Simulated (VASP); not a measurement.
# SiO2 (P4_12_12) in VASP: single point with LDA

Aim: the single point of SiO2 with LDA.

Program: VASP 6.6.1. These are calculated values, not measurements. Logs are shortened: lines on timing, memory, paths and dates and some standing lists are left out, and cuts for length are marked.

## 1. The cell of the first run

Symmetry: P4_12_12, No. 92, tetragonal system. The conventional cell has a = 4.988 Å, b = 4.988 Å, c = 6.970 Å, α = 90.00°, β = 90.00°, γ = 90.00°. Within 2.1 Å of Si (site symmetry 2) lie 4 O at 1.61 Å. Within 2.1 Å of O (site symmetry 1) lie 2 Si at 1.61 Å.

## 2. Single point, LDA

Input file INCAR:

```
PREC = Accurate
ENCUT = 600
EDIFF = 1E-6
ISMEAR = 0
SIGMA = 0.02
LREAL = F
LASPH = T
NELM = 120
ALGO = Normal
ISIF = 2
LWAVE = F
LCHARG = F
GGA = CA
NBANDS = 44
GGA_COMPAT = F
```

Input file KPOINTS:

```
regular mesh
0
Gamma
  6 6 4
```

Input file POSCAR:

```
SiO2
1.0
    4.9877000000      0.0000000000      0.0000000000
    0.0000000000      4.9877000000      0.0000000000
    0.0000000000      0.0000000000      6.9697000000
Si O
4 8
Direct
    0.2989554558      0.2989554558      0.0000000000
    0.2010445442      0.7989554558      0.2500000000
    0.7010445442      0.7010445442      0.5000000000
    0.7989554558      0.2010445442      0.7500000000
    0.2394677086      0.1026909853      0.1779996501
    0.3973090147      0.7394677086      0.4279996501
    0.7605322914      0.8973090147      0.6779996501
    0.6026909853      0.2605322914      0.9279996501
    0.7394677086      0.3973090147      0.5720003499
    0.8973090147      0.7605322914      0.3220003499
    0.2605322914      0.6026909853      0.0720003499
    0.1026909853      0.2394677086      0.8220003499
```

Potentials or basis: VASP PAW LDA potentials, release 64 (Si, O).

On the command line:

```sh
cat potpaw_LDA.64/Si/POTCAR potpaw_LDA.64/O/POTCAR > POTCAR
mpirun -np 1 vasp_std > vasp.out
```

OUTCAR:

```text
PREC = Accurate
   ENCUT = 600
   EDIFF = 1E-6
   ISMEAR = 0
   LREAL = F
   LASPH = T
   NELM = 120
   ISIF = 2
   GGA = CA

 ion  position               nearest neighbor table
   1  0.299  0.299  0.000-   8 1.61  11 1.61   5 1.61  12 1.61   2 3.08   4 3.08   2 3.08   4 3.08

   2  0.201  0.799  0.250-   5 1.61  10 1.61   6 1.61  11 1.61   1 3.08   3 3.08   1 3.08   3 3.08

   3  0.701  0.701  0.500-   6 1.61   9 1.61   7 1.61  10 1.61   2 3.08   4 3.08   4 3.08   2 3.08

   4  0.799  0.201  0.750-   7 1.61  12 1.61   9 1.61   8 1.61   1 3.08   3 3.08   3 3.08   1 3.08

   5  0.239  0.103  0.178-   2 1.61   1 1.61
   6  0.397  0.739  0.428-   3 1.61   2 1.61
   7  0.761  0.897  0.678-   4 1.61   3 1.61
   8  0.603  0.261  0.928-   1 1.61   4 1.61
   9  0.739  0.397  0.572-   3 1.61   4 1.61
  10  0.897  0.761  0.322-   2 1.61   3 1.61
  11  0.261  0.603  0.072-   1 1.61   2 1.61
  12  0.103  0.239  0.822-   4 1.61   1 1.61

  LATTYP: Found a simple tetragonal cell.
 ALAT       =     4.9877000000
 C/A-ratio  =     1.3973775488

  Lattice vectors:

 A1 = (   4.9877000000,   0.0000000000,   0.0000000000)
 A2 = (   0.0000000000,   4.9877000000,   0.0000000000)
 A3 = (   0.0000000000,   0.0000000000,   6.9697000000)

Analysis of symmetry for initial positions (statically):
=====================================================================
 Subroutine PRICEL returns:
 Original cell was already a primitive cell.

 Routine SETGRP: Setting up the symmetry group for a
 simple tetragonal supercell.

 Subroutine GETGRP returns: Found  8 space group operations
 (whereof  2 operations were pure point group operations)
 out of a pool of 16 trial point group operations.

The static configuration has the point symmetry C_2 .
 The point group associated with its full space group is D_4 .

Analysis of symmetry for dynamics (positions and initial velocities):
=====================================================================
 Subroutine PRICEL returns:
 Original cell was already a primitive cell.

 Routine SETGRP: Setting up the symmetry group for a
 simple tetragonal supercell.

 Subroutine GETGRP returns: Found  8 space group operations
 (whereof  2 operations were pure point group operations)
 out of a pool of 16 trial point group operations.

The dynamic configuration has the point symmetry C_2 .
 The point group associated with its full space group is D_4 .

 Subroutine INISYM returns: Found  8 space group operations
 (whereof  2 operations are pure point group operations),
 and found     1 'primitive' translations

----------------------------------------------------------------------------------------

                                     Primitive cell

  volume of cell :     173.3863

  direct lattice vectors                    reciprocal lattice vectors
     4.987700000  0.000000000  0.000000000     0.200493213  0.000000000  0.000000000
     0.000000000  4.987700000  0.000000000     0.000000000  0.200493213  0.000000000
     0.000000000  0.000000000  6.969700000     0.000000000  0.000000000  0.143478198

  length of vectors
     4.987700000  4.987700000  6.969700000     0.200493213  0.200493213  0.143478198

  position of ions in fractional coordinates (direct lattice)
     0.298955456  0.298955456  0.000000000
     0.201044544  0.798955456  0.250000000
     0.701044544  0.701044544  0.500000000
     0.798955456  0.201044544  0.750000000
     0.239467709  0.102690985  0.177999650
     0.397309015  0.739467709  0.427999650
     0.760532291  0.897309015  0.677999650
     0.602690985  0.260532291  0.927999650
     0.739467709  0.397309015  0.572000350
     0.897309015  0.760532291  0.322000350
     0.260532291  0.602690985  0.072000350
     0.102690985  0.239467709  0.822000350

  ion indices of the primitive-cell ions
   primitive index   ion index
                 1           1
                 2           2
                 3           3
                 4           4
                 5           5
                 6           6
                 7           7
                 8           8
                 9           9
                10          10
                11          11
                12          12

----------------------------------------------------------------------------------------

 KPOINTS: regular mesh

Automatic generation of k-mesh.
 Grid dimensions read from file:
 generate k-points for:    6    6    4

 Generating k-lattice:

  Cartesian coordinates                     Fractional coordinates (reciprocal lattice)
     0.033415536  0.000000000  0.000000000     0.166666667  0.000000000  0.000000000
     0.000000000  0.033415536  0.000000000     0.000000000  0.166666667  0.000000000
     0.000000000  0.000000000  0.035869550     0.000000000  0.000000000  0.250000000

  Length of vectors
     0.033415536  0.033415536  0.035869550

  Shift w.r.t. Gamma in fractional coordinates (k-lattice)
     0.000000000  0.000000000  0.000000000

 Subroutine IBZKPT returns following result:
 ===========================================

 Found     30 irreducible k-points:

 Following reciprocal coordinates:
            Coordinates               Weight
  0.000000  0.000000  0.000000      1.000000
  0.166667  0.000000  0.000000      4.000000
  0.333333  0.000000  0.000000      4.000000
  0.500000  0.000000  0.000000      2.000000
  0.166667  0.166667  0.000000      4.000000
  0.333333  0.166667  0.000000      8.000000
[... 16 lines left out ...]
  0.333333  0.000000  0.500000      4.000000
  0.500000  0.000000  0.500000      2.000000
 [... further k-points ...]
   k-points           NKPTS =     30   k-points in BZ     NKDIM =     30   number of bands    NBANDS=     44
   number of dos      NEDOS =    301   number of ions     NIONS =     12
   total plane-waves  NPLWV =  89600
   dimension x,y,z NGX =    40 NGY =   40 NGZ =   56
   dimension x,y,z NGXF=    80 NGYF=   80 NGZF=  112
   ions per type =               4   8
   NGX,Y,Z   is equivalent  to a cutoff of  13.33, 13.33, 13.36 a.u.
   NGXF,Y,Z  is equivalent  to a cutoff of  26.66, 26.66, 26.71 a.u.
 SYSTEM =  unknown system
   PREC   = accura    normal or accurate (medium, high low for compatibility)
   ISTART =      0    job   : 0-new  1-cont  2-samecut
   ICHARG =      2    charge: 1-file 2-atom 10-const
   ISPIN  =      1    spin polarized calculation?
   LNONCOLLINEAR =      F non collinear calculations
   LSORBIT =      F    spin-orbit coupling
   LASPH  =      T    aspherical Exc in radial PAW
   ENCUT  =  600.0 eV  44.10 Ry    6.64 a.u.   9.96  9.96 13.92*2*pi/ulx,y,z
   NELM   =    120;   NELMIN=  2; NELMDL= -5     # of ELM steps
   EDIFF  = 0.1E-05   stopping-criterion for ELM
   LREAL  =      F    real-space projection
   EDIFFG = 0.1E-04   stopping-criterion for IOM
   NSW    =      0    number of steps for IOM
   IBRION =     -1    ionic relax: 0-MD 1-quasi-New 2-CG
   NFREE  =      0    steps in history (QN), initial steepest desc. (CG)
   ISIF   =      2    stress and relaxation
   ISYM   =      2    0-nonsym 1-usesym 2-fastsym
   POTIM  = 0.5000    time-step for ionic-motion
   TEBEG  =    0.0;   TEEND  =   0.0 temperature during run
   PSTRESS=    0.0 pullay stress
   NELECT =      64.0000    total number of electrons
   NUPDOWN=      -1.0000    fix difference up-down
   EMIN   =  10.00;   EMAX   =-10.00  energy-range for DOS
   EFERMI =   0.00;   METHOD = LEGACY
   ISMEAR =     0;   SIGMA  =   0.02  broadening in eV -4-tet -1-fermi 0-gaus
   EFERMI_NEDOS =   21; number of points for ismear=-14 and -15
   IALGO  =     38    algorithm
   IMIX   =      4    mixing-type and parameters
     AMIX     =   0.40;   BMIX     =  1.00
     AMIX_MAG =   1.60;   BMIX_MAG =  1.00
  volume/ion in A,a.u.               =      14.45        97.51
  Fermi-wavevector in a.u.,A,eV,Ry     =   1.174347  2.219195 18.763682  1.379092
  Thomas-Fermi vector in A             =   2.310746
   LORBIT       =      0    0 simple, 1 ext, 2 COOP (PROOUT), +10 PAW based schemes
   GGA     = CA    functional components
   LHFCALC =     F    Hartree Fock is set to
   AEXX    =    0.0000 exact exchange contribution
   IVDW    =     0    specifies the selected vdW correction
   LEPSILON=     F    determine dielectric tensor
   LRPA    =     F    only Hartree local field effects (RPA)
 non-spin polarized calculation
 Gauss-broadening in eV      SIGMA  =   0.02
  energy-cutoff  :      600.00
  volume of cell :      173.39
 maximum number of plane-waves:      5816
 NGX is ok and might be reduce to    40

 number of electron      63.9999988 magnetization

 Free energy of the ion-electron system (eV)
  ---------------------------------------------------
  ext. energy  EPLUGINS =         0.00000000
  ---------------------------------------------------
  free energy    TOTEN  =      -103.78386004 eV

  energy without entropy =     -103.78386004  energy(sigma->0) =     -103.78386004

 E-fermi :  -0.0820     XC(G=0):  -8.9347

 val. band max:       -0.1853661078   @ k =   0.0000   0.0000   0.0000
 cond. band min:       5.3196583360   @ k =   0.0000   0.0000   0.0000
 fundamental gap:      5.5050244438
 Fermi energy:        -0.0819879989

 k-point     1 :       0.0000    0.0000    0.0000
  band No.  band energies     occupation
      1     -19.4387      2.00000
      2     -18.5090      2.00000
      3     -18.5090      2.00000
      4     -17.2865      2.00000
      5     -17.2409      2.00000
      6     -17.2343      2.00000
[... 36 lines left out ...]
     43      10.9294      0.00000
     44      11.0479      0.00000

 k-point     2 :       0.1667    0.0000    0.0000
  band No.  band energies     occupation
      1     -19.3794      2.00000
      2     -18.5702      2.00000
      3     -18.4376      2.00000
      4     -17.3296      2.00000
      5     -17.2905      2.00000
      6     -17.2543      2.00000
[... 36 lines left out ...]
     43      10.8863      0.00000
     44      11.1781      0.00000

 k-point     3 :       0.3333    0.0000    0.0000
  band No.  band energies     occupation
      1     -19.2139      2.00000
      2     -18.7425      2.00000
      3     -18.2345      2.00000
      4     -17.6008      2.00000
      5     -17.2988      2.00000
      6     -17.2857      2.00000
[... 36 lines left out ...]
     43      10.6778      0.00000
     44      11.1157      0.00000

 k-point     4 :       0.5000    0.0000    0.0000
  band No.  band energies     occupation
      1     -18.9807      2.00000
      2     -18.9807      2.00000
      3     -17.9342      2.00000
      4     -17.9342      2.00000
      5     -17.3012      2.00000
      6     -17.3012      2.00000
[... 882 lines left out ...]
     43      10.8466      0.00000
     44      10.8467      0.00000

 k-point    23 :       0.3333    0.0000    0.5000
  band No.  band energies     occupation
      1     -19.0368      2.00000
      2     -19.0368      2.00000
      3     -17.8772      2.00000
      4     -17.8772      2.00000
      5     -17.2751      2.00000
      6     -17.2751      2.00000
[... 36 lines left out ...]
     43      11.0273      0.00000
     44      11.0275      0.00000

 k-point    24 :       0.5000    0.0000    0.5000
  band No.  band energies     occupation
      1     -18.9747      2.00000
      2     -18.9747      2.00000
      3     -17.9556      2.00000
      4     -17.9556      2.00000
      5     -17.2847      2.00000
      6     -17.2847      2.00000
[... 36 lines left out ...]
     43      11.0500      0.00000
     44      11.0504      0.00000

 [... further k-points ...]
[... 5 lines left out ...]
  --------------------------------------------------------------------------------------
  -------------------------------------------------------------------------------------
  Total        0.0366339      0.0366339     -0.1402205     -0.0000000      0.0000000      0.0000000
  in kB        0.3385159      0.3385159     -1.2957085     -0.0000000      0.0000000      0.0000000
  external PRESSURE =      -0.2062256 kB  Pullay stress =       0.0000000 kB

 VOLUME and BASIS-vectors are now :
 -----------------------------------------------------------------------------
  energy-cutoff  :      600.00
  volume of cell :      173.39
      direct lattice vectors                 reciprocal lattice vectors
     4.987700000  0.000000000  0.000000000     0.200493213  0.000000000  0.000000000
     0.000000000  4.987700000  0.000000000     0.000000000  0.200493213  0.000000000
     0.000000000  0.000000000  6.969700000     0.000000000  0.000000000  0.143478198

 POSITION                                       TOTAL-FORCE (eV/Angst)
 -----------------------------------------------------------------------------------
      1.49110      1.49110      0.00000         0.018770      0.018770     -0.000000
      1.00275      3.98495      1.74242        -0.018770      0.018770     -0.000000
      3.49660      3.49660      3.48485        -0.018770     -0.018770     -0.000000
      3.98495      1.00275      5.22727         0.018770     -0.018770     -0.000000
      1.19439      0.51219      1.24060        -0.000994      0.013730      0.012653
      1.98166      3.68824      2.98303        -0.013730     -0.000994      0.012653
      3.79331      4.47551      4.72545         0.000994     -0.013730      0.012653
      3.00604      1.29946      6.46788         0.013730      0.000994      0.012653
      3.68824      1.98166      3.98667        -0.000994     -0.013730     -0.012653
      4.47551      3.79331      2.24425        -0.013730      0.000994     -0.012653
      1.29946      3.00604      0.50182         0.000994      0.013730     -0.012653
      0.51219      1.19439      5.72910         0.013730     -0.000994     -0.012653
 -----------------------------------------------------------------------------------
    total drift:                                0.000000     -0.000000     -0.000000

  FREE ENERGIE OF THE ION-ELECTRON SYSTEM (eV)
  ---------------------------------------------------
  free  energy   TOTEN  =      -103.7838600393 eV

  energy  without entropy=     -103.7838600393  energy(sigma->0) =     -103.78386004
```

Run time: 6.4 min. Hardware: 1 thread of Oxide Virtual Turin-like, shared host; peak memory 0.31 GiB.

Results:

```yaml
Free_energy: -103.7839 eV
Pressure: 0.0 GPa
Largest_force: 0.027 eV/Å
Band_gap_on_the_k_mesh: 5.51 eV
```

Forces on the atoms (eV/Å):
```
Si   0.019  0.019  0.000
Si  -0.019  0.019  0.000
Si  -0.019 -0.019  0.000
Si   0.019 -0.019  0.000
O   -0.001  0.014  0.013
O   -0.014 -0.001  0.013
O    0.001 -0.014  0.013
O    0.014  0.001  0.013
O   -0.001 -0.014 -0.013
O   -0.014  0.001 -0.013
O    0.001  0.014 -0.013
O    0.014 -0.001 -0.013
```

Levels at points of the mesh, in eV from the valence-band top:
| k point | band 29 | band 30 | band 31 | band 32 | band 33 | band 34 | band 35 | band 36 |
| --- | --- | --- | --- | --- | --- | --- | --- | --- |
| (0.00, 0.00, 0.00) | -0.67 | -0.26 | -0.26 | 0.00 | 5.51 | 8.57 | 8.57 | 8.99 |
| (0.50, 0.00, 0.00) | -0.66 | -0.66 | -0.47 | -0.47 | 7.53 | 7.53 | 8.99 | 8.99 |
| (0.50, 0.50, 0.00) | -0.61 | -0.61 | -0.56 | -0.56 | 8.48 | 8.48 | 8.64 | 8.64 |
| (0.00, 0.00, 0.50) | -0.52 | -0.52 | -0.40 | -0.40 | 6.73 | 6.73 | 9.21 | 9.21 |
| (0.50, 0.00, 0.50) | -0.95 | -0.95 | -0.16 | -0.16 | 7.92 | 7.92 | 8.63 | 8.63 |
| (0.50, 0.50, 0.50) | -0.65 | -0.65 | -0.65 | -0.65 | 8.99 | 8.99 | 8.99 | 8.99 |
